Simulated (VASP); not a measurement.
# CsCl (CsCl type) (Pm-3m) in VASP: a series of runs, part 2 of 2

VASP 6.6.1. Earlier steps stand in the parts before.

### 5 Single point, HSE06

This run uses another cell than the first one, of 34.08 Å³/atom.

Contents of POSCAR:

```
CsCl
1.0
    4.0848730701      0.0000000000      0.0000000000
    0.0000000000      4.0848730701      0.0000000000
    0.0000000000      0.0000000000      4.0848730701
Cs Cl
1 1
Direct
    0.0000000000      0.0000000000      0.0000000000
    0.5000000000      0.5000000000      0.5000000000
```

Contents of INCAR.step1:

```
SYSTEM = CsCl
ALGO = Normal ; EDIFF = 1E-5
ENCUT = 400 ; GGA = PE
GGA_COMPAT = .FALSE. ; ISIF = 2
ISMEAR = -1 ; LASPH = .TRUE.
LREAL = .FALSE. ; LWAVE = .TRUE.
NBANDS = 15 ; NELM = 120
PREC = Accurate ; SIGMA = 0.05
```

Contents of INCAR.step2:

```
SYSTEM = CsCl
ALGO = Normal ; EDIFF = 1E-6
ENCUT = 400 ; GGA = PE
GGA_COMPAT = .FALSE. ; HFSCREEN = 0.2079
ISIF = 2 ; ISMEAR = -1
ISTART = 1 ; LASPH = .TRUE.
LCHARG = .TRUE. ; LELF = .TRUE.
LHFCALC = .TRUE. ; LREAL = .FALSE.
LVHAR = .TRUE. ; LWAVE = .FALSE.
NBANDS = 15 ; NELM = 120
PREC = Accurate ; PRECFOCK = Normal
SIGMA = 0.05
```

Contents of KPOINTS:

```
k-points
0
G
  4 4 4
  0 0 0
```

Potentials or basis: VASP PAW PBE potentials, release 64 (Cs_sv, Cl).

Run with:

```
cat potpaw_PBE.64/Cs_sv/POTCAR potpaw_PBE.64/Cl/POTCAR > POTCAR
cp INCAR.step1 INCAR
mpirun -np 1 vasp_std > vasp.out
cp INCAR.step2 INCAR
mpirun -np 1 vasp_std > vasp.out
```

OUTCAR:

```text
SYSTEM = CsCl
   EDIFF = 1E-6
   ENCUT = 400
   GGA = PE
   HFSCREEN = 0.2079
   ISIF = 2
   ISMEAR = -1
   ISTART = 1
   LASPH = .TRUE.
   LHFCALC = .TRUE.
   LREAL = .FALSE.
   NELM = 120
   PREC = Accurate
   PRECFOCK = Normal

 ion  position               nearest neighbor table
   1  0.000  0.000  0.000-
   2  0.500  0.500  0.500-

  LATTYP: Found a simple cubic cell.
 ALAT       =     4.0848730701
[... 357 lines left out ...]
     13      11.0103      0.00000
     14      11.0103      0.00000
     15      13.3058      0.00000

------------------------ aborting loop because EDIFF is reached ----------------------------------------

  FORCE on cell =-STRESS in cart. coord.  units (eV):
  Direction    XX          YY          ZZ          XY          YZ          ZX
  --------------------------------------------------------------------------------------
  -------------------------------------------------------------------------------------
  Total        0.5115910      0.5115910      0.5115910     -0.0000000     -0.0000000      0.0000000
  in kB       12.0253509     12.0253509     12.0253509     -0.0000000     -0.0000000      0.0000000
  external PRESSURE =      12.0253509 kB  Pullay stress =       0.0000000 kB

 VOLUME and BASIS-vectors are now :
 -----------------------------------------------------------------------------
  energy-cutoff  :      400.00
  volume of cell :       68.16
      direct lattice vectors                 reciprocal lattice vectors
     4.084873070  0.000000000  0.000000000     0.244805648  0.000000000  0.000000000
     0.000000000  4.084873070  0.000000000     0.000000000  0.244805648  0.000000000
     0.000000000  0.000000000  4.084873070     0.000000000  0.000000000  0.244805648

 POSITION                                       TOTAL-FORCE (eV/Angst)
 -----------------------------------------------------------------------------------
      0.00000      0.00000      0.00000         0.000000      0.000000      0.000000
      2.04244      2.04244      2.04244         0.000000      0.000000      0.000000
 -----------------------------------------------------------------------------------
    total drift:                               -0.000004     -0.000004     -0.000004

  FREE ENERGIE OF THE ION-ELECTRON SYSTEM (eV)
  ---------------------------------------------------
  free  energy   TOTEN  =        -7.6113735593 eV

  energy  without entropy=       -7.6113735592  energy(sigma->0) =       -7.61137356
```

OUTCAR.step1:

```text
SYSTEM = CsCl
   EDIFF = 1E-5
   ENCUT = 400
   GGA = PE
   ISIF = 2
   ISMEAR = -1
   LASPH = .TRUE.
[... 384 lines left out ...]
      0.00000      0.00000      0.00000         0.000000      0.000000      0.000000
      2.04244      2.04244      2.04244         0.000000      0.000000      0.000000
 -----------------------------------------------------------------------------------
    total drift:                                0.000000      0.000000      0.000000

  FREE ENERGIE OF THE ION-ELECTRON SYSTEM (eV)
  ---------------------------------------------------
  free  energy   TOTEN  =        -6.5100633355 eV

  energy  without entropy=       -6.5100633355  energy(sigma->0) =       -6.51006334
```

OSZICAR.step1:

```text
N       E                     dE             d eps       ncg     rms          rms(c)
DAV:   1     0.800277399829E+02    0.80028E+02   -0.59272E+03   300   0.760E+02
DAV:   2    -0.135854137258E+01   -0.81386E+02   -0.73767E+02   438   0.148E+02
DAV:   3    -0.686964997356E+01   -0.55111E+01   -0.54886E+01   391   0.421E+01
DAV:   4    -0.691581510836E+01   -0.46165E-01   -0.46157E-01   370   0.471E+00
DAV:   5    -0.691635686767E+01   -0.54176E-03   -0.54174E-03   405   0.511E-01    0.232E+00
DAV:   6    -0.655210587604E+01    0.36425E+00   -0.40927E-01   377   0.371E+00    0.165E+00
DAV:   7    -0.650916114922E+01    0.42945E-01   -0.14388E-01   377   0.206E+00    0.110E+00
DAV:   8    -0.651022425262E+01   -0.10631E-02   -0.17432E-02   349   0.821E-01    0.205E-01
DAV:   9    -0.650984377825E+01    0.38047E-03   -0.21338E-03   391   0.253E-01    0.101E-01
DAV:  10    -0.651005506026E+01   -0.21128E-03   -0.32598E-04   349   0.124E-01    0.134E-02
DAV:  11    -0.651006333554E+01   -0.82753E-05   -0.16783E-05   315   0.282E-02
   1 F= -.65100633E+01 E0= -.65100633E+01  d E =-.158007E-10
```

Wall time 7 min (1 thread of Oxide Virtual Turin-like, shared host); peak memory 0.22 GiB.

What came out:

| Item | Value |
| --- | --- |
| Free energy | -7.6114 eV |
| Pressure | 1.2 GPa |
| Band gap on the k mesh | 6.65 eV |

Levels at points of the mesh, in eV from the valence-band top:
| k point | band 5 | band 6 | band 7 | band 8 | band 9 | band 10 | band 11 | band 12 |
| --- | --- | --- | --- | --- | --- | --- | --- | --- |
| (0.00, 0.00, 0.00) | -6.01 | 0.00 | 0.00 | 0.00 | 6.65 | 6.65 | 6.72 | 11.70 |
| (0.50, 0.00, 0.00) | -5.83 | -1.29 | -0.28 | -0.28 | 7.78 | 9.17 | 10.47 | 10.62 |
| (0.50, 0.50, 0.00) | -5.73 | -0.46 | -0.46 | -0.09 | 7.29 | 7.37 | 9.43 | 9.43 |
| (0.50, 0.50, 0.50) | -6.59 | -1.24 | -1.24 | -1.24 | 10.10 | 10.10 | 10.10 | 12.13 |

Caveat: the PAW data sets were made with another functional, which shifts forces and pressure a little; spin-orbit coupling is left out, which moves the levels of the heavy elements. A k mesh can miss the band edges.

### 6 Single point, HSE06

This run uses another cell than the first one, of 35.19 Å³/atom.

Contents of POSCAR:

```
CsCl
1.0
    4.1287998045      0.0000000000      0.0000000000
    0.0000000000      4.1287998045      0.0000000000
    0.0000000000      0.0000000000      4.1287998045
Cs Cl
1 1
Direct
    0.0000000000      0.0000000000      0.0000000000
    0.5000000000      0.5000000000      0.5000000000
```

Contents of INCAR.step1:

```
SYSTEM = CsCl
  PREC = Accurate
  ENCUT = 400
  EDIFF = 1E-5
  ISMEAR = -1
  SIGMA = 0.05
  LREAL = .FALSE.
  LASPH = .TRUE.
  NELM = 120
  ALGO = Normal
  ISIF = 2
  LWAVE = .TRUE.
  LCHARG = .FALSE.
  GGA = PE
  NBANDS = 15
  GGA_COMPAT = .FALSE.
```

Contents of INCAR.step2:

```
SYSTEM = CsCl
  PREC = Accurate
  ENCUT = 400
  EDIFF = 1E-6
  ISMEAR = -1
  SIGMA = 0.05
  LREAL = .FALSE.
  LASPH = .TRUE.
  NELM = 120
  ALGO = Normal
  ISIF = 2
  LWAVE = .FALSE.
  LCHARG = .FALSE.
  GGA = PE
  LHFCALC = .TRUE.
  HFSCREEN = 0.2079
  PRECFOCK = Normal
  ISTART = 1
  NBANDS = 15
  GGA_COMPAT = .FALSE.
```

Contents of KPOINTS:

```
regular mesh
0
G
  4 4 4
  0 0 0
```

Potentials or basis: VASP PAW PBE potentials, release 64 (Cs_sv, Cl).

Run with:

```
cat potpaw_PBE.64/Cs_sv/POTCAR potpaw_PBE.64/Cl/POTCAR > POTCAR
cp INCAR.step1 INCAR
mpirun -np 1 vasp_std > vasp.out
cp INCAR.step2 INCAR
mpirun -np 1 vasp_std > vasp.out
```

OUTCAR:

```text
SYSTEM = CsCl
   PREC = Accurate
   ENCUT = 400
   EDIFF = 1E-6
   ISMEAR = -1
   LREAL = .FALSE.
   LASPH = .TRUE.
   NELM = 120
   ISIF = 2
   GGA = PE
   LHFCALC = .TRUE.
   HFSCREEN = 0.2079
   PRECFOCK = Normal
   ISTART = 1

 ion  position               nearest neighbor table
   1  0.000  0.000  0.000-
   2  0.500  0.500  0.500-

  LATTYP: Found a simple cubic cell.
 ALAT       =     4.1287998045

  Lattice vectors:

 A1 = (   4.1287998045,   0.0000000000,   0.0000000000)
 A2 = (   0.0000000000,   4.1287998045,   0.0000000000)
 A3 = (   0.0000000000,   0.0000000000,   4.1287998045)

Analysis of symmetry for initial positions (statically):
=====================================================================
 Subroutine PRICEL returns:
 Original cell was already a primitive cell.

 Routine SETGRP: Setting up the symmetry group for a
 simple cubic supercell.

 Subroutine GETGRP returns: Found 48 space group operations
 (whereof 48 operations were pure point group operations)
 out of a pool of 48 trial point group operations.

The static configuration has the point symmetry O_h .

Analysis of symmetry for dynamics (positions and initial velocities):
=====================================================================
 Subroutine PRICEL returns:
 Original cell was already a primitive cell.

 Routine SETGRP: Setting up the symmetry group for a
 simple cubic supercell.

 Subroutine GETGRP returns: Found 48 space group operations
 (whereof 48 operations were pure point group operations)
 out of a pool of 48 trial point group operations.

The dynamic configuration has the point symmetry O_h .

 Subroutine INISYM returns: Found 48 space group operations
 (whereof 48 operations are pure point group operations),
 and found     1 'primitive' translations

----------------------------------------------------------------------------------------

                                     Primitive cell

  volume of cell :      70.3836

  direct lattice vectors                    reciprocal lattice vectors
     4.128799804  0.000000000  0.000000000     0.242201135  0.000000000  0.000000000
     0.000000000  4.128799804  0.000000000     0.000000000  0.242201135  0.000000000
     0.000000000  0.000000000  4.128799804     0.000000000  0.000000000  0.242201135

  length of vectors
     4.128799804  4.128799804  4.128799804     0.242201135  0.242201135  0.242201135

  position of ions in fractional coordinates (direct lattice)
     0.000000000  0.000000000  0.000000000
     0.500000000  0.500000000  0.500000000

  ion indices of the primitive-cell ions
   primitive index   ion index
                 1           1
                 2           2

----------------------------------------------------------------------------------------

 KPOINTS: regular mesh

Automatic generation of k-mesh.
 Grid dimensions read from file:
 generate k-points for:    4    4    4

 Generating k-lattice:
[... 31 lines left out ...]
   total plane-waves  NPLWV =  21952
   dimension x,y,z NGX =    28 NGY =   28 NGZ =   28
   dimension x,y,z NGXF=    56 NGYF=   56 NGZF=   56
   ions per type =               1   1
   NGX,Y,Z   is equivalent  to a cutoff of  11.27, 11.27, 11.27 a.u.
   NGXF,Y,Z  is equivalent  to a cutoff of  22.55, 22.55, 22.55 a.u.
 SYSTEM =  CsCl
   PREC   = accura    normal or accurate (medium, high low for compatibility)
   ISTART =      1    job   : 0-new  1-cont  2-samecut
   ICHARG =      0    charge: 1-file 2-atom 10-const
   ISPIN  =      1    spin polarized calculation?
   LNONCOLLINEAR =      F non collinear calculations
   LSORBIT =      F    spin-orbit coupling
   LASPH  =      T    aspherical Exc in radial PAW
   ENCUT  =  400.0 eV  29.40 Ry    5.42 a.u.   6.73  6.73  6.73*2*pi/ulx,y,z
   NELM   =    120;   NELMIN=  2; NELMDL=  0     # of ELM steps
   EDIFF  = 0.1E-05   stopping-criterion for ELM
   LREAL  =      F    real-space projection
   EDIFFG = 0.1E-04   stopping-criterion for IOM
   NSW    =      0    number of steps for IOM
   IBRION =     -1    ionic relax: 0-MD 1-quasi-New 2-CG
   NFREE  =      0    steps in history (QN), initial steepest desc. (CG)
   ISIF   =      2    stress and relaxation
   ISYM   =      3    0-nonsym 1-usesym 2-fastsym
   POTIM  = 0.5000    time-step for ionic-motion
   TEBEG  =    0.0;   TEEND  =   0.0 temperature during run
   PSTRESS=    0.0 pullay stress
   NELECT =      16.0000    total number of electrons
   NUPDOWN=      -1.0000    fix difference up-down
   EMIN   =  10.00;   EMAX   =-10.00  energy-range for DOS
   EFERMI =   0.00;   METHOD = LEGACY
   ISMEAR =    -1;   SIGMA  =   0.05  broadening in eV -4-tet -1-fermi 0-gaus
   EFERMI_NEDOS =   21; number of points for ismear=-14 and -15
   IALGO  =     38    algorithm
   IMIX   =      1    mixing-type and parameters
     AMIX     =   0.40;   BMIX     =  1.00
     AMIX_MAG =   1.60;   BMIX_MAG =  1.00
  volume/ion in A,a.u.               =      35.19       237.49
  Fermi-wavevector in a.u.,A,eV,Ry     =   0.999135  1.888092 13.582308  0.998271
  Thomas-Fermi vector in A             =   2.131405
   LORBIT       =      0    0 simple, 1 ext, 2 COOP (PROOUT), +10 PAW based schemes
   GGA     = PE    functional components
   LHFCALC =     T    Hartree Fock is set to
   PRECFOCK=normal    Normal, Fast or Accurate (Low or Medium for compatibility)
   ENCUT4O =  -1.0   cutoff for four orbital integrals eV
   NKREDX  =     1    reduce k-point grid by
   NKREDY  =     1    reduce k-point grid by
   NKREDZ  =     1    reduce k-point grid by
   AEXX    =    0.2500 exact exchange contribution
   HFSCREEN=    0.2079 screening length (either q_TF or 0.3 A-1)
   HFSCREENC=   0.2079 screening length for correlation (either q_TF or 0.3 A-1)
   ENCUTFOCK=  -1.0 apply spherical cutoff to Coloumb kernel
   IVDW    =     0    specifies the selected vdW correction
   LEPSILON=     F    determine dielectric tensor
   LRPA    =     F    only Hartree local field effects (RPA)
 non-spin polarized calculation
  energy-cutoff  :      400.00
  volume of cell :       70.38
 maximum number of plane-waves:      1328
 NGX is ok and might be reduce to    28
  NGX = 24; NGY = 24; NGZ = 24

 number of electron      16.0000002 magnetization

 Free energy of the ion-electron system (eV)
  ---------------------------------------------------
  ext. energy  EPLUGINS =         0.00000000
  ---------------------------------------------------
  free energy    TOTEN  =        -7.62412928 eV

  energy without entropy =       -7.62412928  energy(sigma->0) =       -7.62412928

 E-fermi :  -0.1947     XC(G=0):  -6.8765

 val. band max:       -1.2916347872   @ k =   0.0000   0.0000   0.0000
 cond. band min:       5.2642456363   @ k =   0.0000   0.0000   0.0000
 fundamental gap:      6.5558804234
 Fermi energy:        -0.1947246299

 k-point     1 :       0.0000    0.0000    0.0000
  band No.  band energies     occupation
      1     -21.8930      2.00000
      2     -14.6221      2.00000
      3      -7.3613      2.00000
      4      -7.3613      2.00000
      5      -7.3613      2.00000
      6      -1.2916      2.00000
      7      -1.2916      2.00000
      8      -1.2916      2.00000
      9       5.2642      0.00000
     10       5.3851      0.00000
     11       5.3851      0.00000
     12      10.2867      0.00000
     13      10.2867      0.00000
     14      10.2867      0.00000
[... 149 lines left out ...]
      2     -14.4437      2.00000
      3      -7.9055      2.00000
      4      -7.9055      2.00000
      5      -7.9055      2.00000
      6      -2.4379      2.00000
      7      -2.4379      2.00000
      8      -2.4379      2.00000
      9       8.6596      0.00000
     10       8.6596      0.00000
     11       8.6596      0.00000
     12      10.6358      0.00000
     13      10.6358      0.00000
     14      10.6358      0.00000
     15      12.8786      0.00000

------------------------ aborting loop because EDIFF is reached ----------------------------------------

  FORCE on cell =-STRESS in cart. coord.  units (eV):
  Direction    XX          YY          ZZ          XY          YZ          ZX
  --------------------------------------------------------------------------------------
  -------------------------------------------------------------------------------------
  Total        0.2449332      0.2449332      0.2449332     -0.0000000     -0.0000000     -0.0000000
  in kB        5.5755380      5.5755380      5.5755380     -0.0000000     -0.0000000     -0.0000000
  external PRESSURE =       5.5755380 kB  Pullay stress =       0.0000000 kB

 VOLUME and BASIS-vectors are now :
 -----------------------------------------------------------------------------
  energy-cutoff  :      400.00
  volume of cell :       70.38
      direct lattice vectors                 reciprocal lattice vectors
     4.128799804  0.000000000  0.000000000     0.242201135  0.000000000  0.000000000
     0.000000000  4.128799804  0.000000000     0.000000000  0.242201135  0.000000000
     0.000000000  0.000000000  4.128799804     0.000000000  0.000000000  0.242201135

 POSITION                                       TOTAL-FORCE (eV/Angst)
 -----------------------------------------------------------------------------------
      0.00000      0.00000      0.00000         0.000000      0.000000      0.000000
      2.06440      2.06440      2.06440         0.000000      0.000000      0.000000
 -----------------------------------------------------------------------------------
    total drift:                               -0.000000     -0.000000     -0.000000

  FREE ENERGIE OF THE ION-ELECTRON SYSTEM (eV)
  ---------------------------------------------------
  free  energy   TOTEN  =        -7.6241292754 eV

  energy  without entropy=       -7.6241292753  energy(sigma->0) =       -7.62412928
```

It took 9.6 min on 1 thread of Oxide Virtual Turin-like, shared host; peak memory 0.23 GiB.

What came out:

```
Free energy            : -7.6241 eV
Pressure               : 0.6 GPa
Band gap on the k mesh : 6.56 eV
```

Levels at points of the mesh, in eV from the valence-band top:
```csv
k point,band 5,band 6,band 7,band 8,band 9,band 10,band 11,band 12
"(0.00, 0.00, 0.00)",-6.07,0.00,0.00,0.00,6.56,6.68,6.68,11.58
"(0.50, 0.00, 0.00)",-5.91,-1.21,-0.25,-0.25,7.76,9.00,10.24,10.61
"(0.50, 0.50, 0.00)",-5.82,-0.45,-0.45,-0.06,7.26,7.34,9.39,9.39
"(0.50, 0.50, 0.50)",-6.61,-1.15,-1.15,-1.15,9.95,9.95,9.95,11.93
```

Caveat: the PAW data sets were made with another functional, which shifts forces and pressure a little; spin-orbit coupling is left out, which moves the levels of the heavy elements.

### 7 The runs side by side

| level | spin | cell | k mesh | cutoff (eV) | smearing | grid for exact exchange (PRECFOCK) | share of exact exchange | screening parameter | gap on the mesh (eV) | pressure (GPa) |
| --- | --- | --- | --- | --- | --- | --- | --- | --- | --- | --- |
| PBE | non-collinear, zero start, SOC | a = 4.200 Å, 2 atoms | 6 × 6 × 6 | 500 | fermi-dirac 0.02 eV | - | - | - | - | 0.1 |
| HSE06 | off | a = 4.085 Å, 2 atoms | 4 × 4 × 4 | 400 | fermi-dirac 0.05 eV | Normal | 0.25 | 0.2079 1/Å | 6.65 | 1.2 |
| HSE06 | off | a = 4.129 Å, 2 atoms | 4 × 4 × 4 | 400 | fermi-dirac 0.05 eV | Normal | 0.25 | 0.2079 1/Å | 6.56 | 0.6 |

Alike in all rows: task single point; potentials or basis VASP PAW PBE potentials, release 64 (Cs_sv, Cl).

Caveats: the PAW data sets were made with another functional, which shifts forces and pressure a little (at least some runs); spin-orbit coupling is left out, which moves the levels of the heavy elements (at least some runs).

Total energies depend on the potentials used, so only differences within one code and one set of settings carry meaning.
